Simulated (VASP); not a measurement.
# In2Se3 in VASP: single point with PBE+D3(BJ)

Aim: the single point of In2Se3 with PBE+D3(BJ).

All numbers are computed with VASP 6.6.1; they aren't measurements. Logs are shortened: lines on timing, memory, paths and dates and some standing lists are left out, and cuts for length are marked.

## (1) The cell of the first run

The cell holds a slab with vacuum, 5 atoms: a = 4.044 Å, b = 4.044 Å, c = 27.637 Å, α = 90.00°, β = 90.00°, γ = 120.00°.

## (2) Single point, PBE+D3(BJ)

INCAR

```
PREC = Accurate
ENCUT = 400
EDIFF = 1E-6
ISMEAR = 0
SIGMA = 0.04
LREAL = False
LASPH = True
NELM = 120
ALGO = Normal
ISIF = 2
LWAVE = False
LCHARG = False
LDIPOL = True
IDIPOL = 3
DIPOL = 0.5 0.5 0.618
GGA = PE
IVDW = 12
NBANDS = 30
GGA_COMPAT = False
NELMDL = -8
```

KPOINTS

```
regular mesh
0
Gamma
  9 9 1
```

POSCAR

```
In2Se3
1.0
    4.0442887953      0.0000000000      0.0000000000
   -2.0221443976      3.5024568370      0.0000000000
    0.0000000000      0.0000000000     27.6368396797
Se In
3 2
Direct
    0.6666666667      0.0000000000      0.4909536036
    0.0000000000      0.6666666667      0.6302507118
    0.6666666667      0.0000000000      0.7393434632
    0.0000000000      0.6666666667      0.5385184017
    0.3333333333      0.3333333333      0.6909803636
```

Potentials or basis: VASP PAW PBE potentials, release 64 (Se, In_d).

Run with:

```
$ cat potpaw_PBE.64/Se/POTCAR potpaw_PBE.64/In_d/POTCAR > POTCAR
$ mpirun -np 1 vasp_std > vasp.out
```

OUTCAR:

```text
PREC = Accurate
   ENCUT = 400
   EDIFF = 1E-6
   ISMEAR = 0
   LREAL = False
   LASPH = True
   NELM = 120
   ISIF = 2
   GGA = PE
   IVDW = 12
   NELMDL = -8
 IVDW          = 12

 ion  position               nearest neighbor table
   1  0.667  0.000  0.491-   4 2.68   4 2.68   4 2.68
   2  0.000  0.667  0.630-   4 2.54   5 2.88   5 2.88   5 2.88
   3  0.667  0.000  0.739-   5 2.69   5 2.69   5 2.69
   4  0.000  0.667  0.539-   2 2.54   1 2.68   1 2.68   1 2.68
   5  0.333  0.333  0.691-   3 2.69   3 2.69   3 2.69   2 2.88   2 2.88   2 2.88

  LATTYP: Found a hexagonal cell.
 ALAT       =     4.0442887953
 C/A-ratio  =     6.8335475231

  Lattice vectors:

 A1 = (   4.0442887953,   0.0000000000,   0.0000000000)
 A2 = (  -2.0221443976,   3.5024568370,   0.0000000000)
 A3 = (   0.0000000000,   0.0000000000,  27.6368396797)

Analysis of symmetry for initial positions (statically):
=====================================================================
 Subroutine PRICEL returns:
 Original cell was already a primitive cell.

 Routine SETGRP: Setting up the symmetry group for a
 hexagonal supercell.

 Subroutine GETGRP returns: Found  6 space group operations
 (whereof  1 operations were pure point group operations)
 out of a pool of 24 trial point group operations.

The static configuration has the point symmetry C_1 .
 The point group associated with its full space group is C_3v.

Analysis of symmetry for dynamics (positions and initial velocities):
=====================================================================
 Subroutine PRICEL returns:
 Original cell was already a primitive cell.

 Routine SETGRP: Setting up the symmetry group for a
 hexagonal supercell.

 Subroutine GETGRP returns: Found  6 space group operations
 (whereof  1 operations were pure point group operations)
 out of a pool of 24 trial point group operations.

The dynamic configuration has the point symmetry C_1 .
 The point group associated with its full space group is C_3v.

 Subroutine INISYM returns: Found  6 space group operations
 (whereof  1 operations are pure point group operations),
 and found     1 'primitive' translations

----------------------------------------------------------------------------------------

                                     Primitive cell

  volume of cell :     391.4744

  direct lattice vectors                    reciprocal lattice vectors
     4.044288795  0.000000000  0.000000000     0.247262263  0.142756934  0.000000000
    -2.022144398  3.502456837  0.000000000     0.000000000  0.285513868  0.000000000
     0.000000000  0.000000000 27.636839680     0.000000000  0.000000000  0.036183587

  length of vectors
     4.044288795  4.044288795 27.636839680     0.285513868  0.285513868  0.036183587

  position of ions in fractional coordinates (direct lattice)
     0.666666667  0.000000000  0.490953604
     1.000000000  0.666666667  0.630250712
     0.666666667  0.000000000  0.739343463
     1.000000000  0.666666667  0.538518402
     0.333333333  0.333333333  0.690980364

  ion indices of the primitive-cell ions
   primitive index   ion index
                 1           1
                 2           2
                 3           3
                 4           4
                 5           5

----------------------------------------------------------------------------------------

 KPOINTS: regular mesh

Automatic generation of k-mesh.
 Grid dimensions read from file:
 generate k-points for:    9    9    1

 Generating k-lattice:

  Cartesian coordinates                     Fractional coordinates (reciprocal lattice)
     0.027473585  0.015861882  0.000000000     0.111111111 -0.000000000  0.000000000
     0.000000000  0.031723763  0.000000000     0.000000000  0.111111111  0.000000000
     0.000000000  0.000000000  0.036183587     0.000000000  0.000000000  1.000000000

  Length of vectors
     0.031723763  0.031723763  0.036183587

  Shift w.r.t. Gamma in fractional coordinates (k-lattice)
     0.000000000  0.000000000  0.000000000

 Subroutine IBZKPT returns following result:
 ===========================================

 Found     12 irreducible k-points:

 Following reciprocal coordinates:
            Coordinates               Weight
  0.000000  0.000000  0.000000      1.000000
  0.111111 -0.000000  0.000000      6.000000
  0.222222  0.000000  0.000000      6.000000
  0.333333  0.000000  0.000000      6.000000
  0.444444  0.000000  0.000000      6.000000
  0.111111  0.111111  0.000000      6.000000
  0.222222  0.111111  0.000000     12.000000
  0.333333  0.111111  0.000000     12.000000
  0.444444  0.111111  0.000000      6.000000
  0.222222  0.222222  0.000000      6.000000
  0.333333  0.222222  0.000000     12.000000
  0.333333  0.333333  0.000000      2.000000
   k-points           NKPTS =     12   k-points in BZ     NKDIM =     12   number of bands    NBANDS=     30
   number of dos      NEDOS =    301   number of ions     NIONS =      5
   total plane-waves  NPLWV = 141120
   dimension x,y,z NGX =    28 NGY =   28 NGZ =  180
   dimension x,y,z NGXF=    56 NGYF=   56 NGZF=  360
   ions per type =               3   2
   NGX,Y,Z   is equivalent  to a cutoff of  11.51, 11.51, 10.83 a.u.
   NGXF,Y,Z  is equivalent  to a cutoff of  23.02, 23.02, 21.66 a.u.
 SYSTEM =  unknown system
   PREC   = accura    normal or accurate (medium, high low for compatibility)
   ISTART =      0    job   : 0-new  1-cont  2-samecut
   ICHARG =      2    charge: 1-file 2-atom 10-const
   ISPIN  =      1    spin polarized calculation?
   LNONCOLLINEAR =      F non collinear calculations
   LSORBIT =      F    spin-orbit coupling
   LASPH  =      T    aspherical Exc in radial PAW
   ENCUT  =  400.0 eV  29.40 Ry    5.42 a.u.   6.60  6.60 45.07*2*pi/ulx,y,z
   NELM   =    120;   NELMIN=  2; NELMDL= -8     # of ELM steps
   EDIFF  = 0.1E-05   stopping-criterion for ELM
   LREAL  =      F    real-space projection
   EDIFFG = 0.1E-04   stopping-criterion for IOM
   NSW    =      0    number of steps for IOM
   IBRION =     -1    ionic relax: 0-MD 1-quasi-New 2-CG
   NFREE  =      0    steps in history (QN), initial steepest desc. (CG)
   ISIF   =      2    stress and relaxation
   ISYM   =      2    0-nonsym 1-usesym 2-fastsym
   POTIM  = 0.5000    time-step for ionic-motion
   TEBEG  =    0.0;   TEEND  =   0.0 temperature during run
   PSTRESS=    0.0 pullay stress
   NELECT =      44.0000    total number of electrons
   NUPDOWN=      -1.0000    fix difference up-down
   EMIN   =  10.00;   EMAX   =-10.00  energy-range for DOS
   EFERMI =   0.00;   METHOD = LEGACY
   ISMEAR =     0;   SIGMA  =   0.04  broadening in eV -4-tet -1-fermi 0-gaus
   EFERMI_NEDOS =   21; number of points for ismear=-14 and -15
   IALGO  =     38    algorithm
   IMIX   =      4    mixing-type and parameters
     AMIX     =   0.40;   BMIX     =  1.00
     AMIX_MAG =   1.60;   BMIX_MAG =  1.00
  volume/ion in A,a.u.               =      78.29       528.36
  Fermi-wavevector in a.u.,A,eV,Ry     =   0.790056  1.492990  8.492603  0.624189
  Thomas-Fermi vector in A             =   1.895321
   LORBIT       =      0    0 simple, 1 ext, 2 COOP (PROOUT), +10 PAW based schemes
   GGA     = PE    functional components
   LHFCALC =     F    Hartree Fock is set to
   AEXX    =    0.0000 exact exchange contribution
   IVDW    =    12    specifies the selected vdW correction
   LEPSILON=     F    determine dielectric tensor
   LRPA    =     F    only Hartree local field effects (RPA)
 non-spin polarized calculation
 Gauss-broadening in eV      SIGMA  =   0.04
  energy-cutoff  :      400.00
  volume of cell :      391.47
 maximum number of plane-waves:      7189
 NGX is ok and might be reduce to    28
   NGX = 13   NGY = 13   NGZ = 91

 dipolmoment           0.000000      0.000000     -0.000008 electrons x Angstroem

 number of electron      44.0000002 magnetization

 dipolmoment           0.000000      0.000000      0.087481 electrons x Angstroem

 Free energy of the ion-electron system (eV)
  ---------------------------------------------------
  ext. energy  EPLUGINS =         0.00000000
  ---------------------------------------------------
  free energy    TOTEN  =       -18.14837486 eV

  energy without entropy =      -18.14837486  energy(sigma->0) =      -18.14837486

 E-fermi :  -2.2623     XC(G=0):  -3.6033

 val. band max:       -2.4630228357   @ k =   0.1111  -0.0000   0.0000
 cond. band min:      -1.5590379368   @ k =   0.0000   0.0000   0.0000
 fundamental gap:      0.9039848989
 Fermi energy:        -2.2622828037

 k-point     1 :       0.0000    0.0000    0.0000
  band No.  band energies     occupation
      1     -17.1437      2.00000
      2     -17.0088      2.00000
      3     -17.0088      2.00000
      4     -16.9046      2.00000
      5     -16.9046      2.00000
      6     -16.2498      2.00000
[... 22 lines left out ...]
     29       2.5839      0.00000
     30       3.2568      0.00000

 k-point     2 :       0.1111   -0.0000    0.0000
  band No.  band energies     occupation
      1     -17.1447      2.00000
      2     -17.0384      2.00000
      3     -17.0019      2.00000
      4     -16.9132      2.00000
      5     -16.9045      2.00000
      6     -16.2965      2.00000
[... 22 lines left out ...]
     29       2.6674      0.00000
     30       3.2160      0.00000

 k-point     3 :       0.2222    0.0000    0.0000
  band No.  band energies     occupation
      1     -17.1698      2.00000
      2     -17.0828      2.00000
      3     -16.9857      2.00000
      4     -16.9253      2.00000
      5     -16.9026      2.00000
      6     -16.3928      2.00000
[... 286 lines left out ...]
     29       4.3798      0.00000
     30       4.6962      0.00000

 k-point    12 :       0.3333    0.3333    0.0000
  band No.  band energies     occupation
      1     -17.2785      2.00000
      2     -17.0821      2.00000
      3     -16.9772      2.00000
      4     -16.9173      2.00000
      5     -16.9119      2.00000
      6     -16.4725      2.00000
[... 22 lines left out ...]
     29       4.8092      0.00000
     30       5.0408      0.00000

------------------------ aborting loop because EDIFF is reached ----------------------------------------

 vacuum level on the upper side and lower side of the slab       (xc-potential included)         0.413        -0.667

 Edisp (eV)   -1.25829

 E8    (eV) :    -0.5880

  FORCE on cell =-STRESS in cart. coord.  units (eV):
  Direction    XX          YY          ZZ          XY          YZ          ZX
  --------------------------------------------------------------------------------------
  -------------------------------------------------------------------------------------
  Total      -0.36017    -0.36017    -0.70691    -0.00000     0.00000     0.00000
  in kB      -1.47406    -1.47406    -2.89316    -0.00000     0.00000     0.00000
  external pressure =       -1.95 kB  Pullay stress =        0.00 kB

 VOLUME and BASIS-vectors are now :
 -----------------------------------------------------------------------------
  energy-cutoff  :      400.00
  volume of cell :      391.47
      direct lattice vectors                 reciprocal lattice vectors
     4.044288795  0.000000000  0.000000000     0.247262263  0.142756934  0.000000000
    -2.022144398  3.502456837  0.000000000     0.000000000  0.285513868  0.000000000
     0.000000000  0.000000000 27.636839680     0.000000000  0.000000000  0.036183587

 POSITION                                       TOTAL-FORCE (eV/Angst)
 -----------------------------------------------------------------------------------
      2.69619      0.00000     13.56841        -0.000000      0.000000      0.304678
     -1.34810      2.33497     17.41814        -0.000000      0.000000     -0.061099
      2.69619      0.00000     20.43312        -0.000000      0.000000     -0.011094
     -1.34810      2.33497     14.88295         0.000000      0.000000     -0.225165
      0.67405      1.16749     19.09651        -0.000000     -0.000000     -0.007320
 -----------------------------------------------------------------------------------
    total drift:                               -0.000060      0.000012     -0.000114

  FREE ENERGIE OF THE ION-ELECTRON SYSTEM (eV)
  ---------------------------------------------------
  free  energy   TOTEN  =       -19.4066695520 eV

  energy  without entropy=      -19.4066695520  energy(sigma->0) =      -19.40666955

 vacuum level on the upper side and lower side of the slab         3.714         2.604
```

It took 3.3 min on 1 thread of Intel Xeon (Emerald Rapids), shared host; peak memory 0.4 GiB.

What came out:

```yaml
Free_energy: -19.4067 eV
Largest_force: 0.305 eV/Å
Band_gap_on_the_k_mesh: 0.90 eV (least direct gap 0.97 eV)
Dispersion_energy_per_atom: -0.252 eV
```

Forces on the atoms (eV/Å):
```
Se   0.000  0.000  0.305
Se   0.000  0.000 -0.061
Se   0.000  0.000 -0.011
In   0.000  0.000 -0.225
In   0.000  0.000 -0.007
```

Levels at points of the mesh, in eV from the valence-band top:
```
           k point  band 20  band 21  band 22  band 23  band 24  band 25
(0.00, 0.00, 0.00)    -0.37    -0.07    -0.07     0.90     2.07     3.61
```

Caveat: spin-orbit coupling is left out, which moves the levels of the heavy elements.
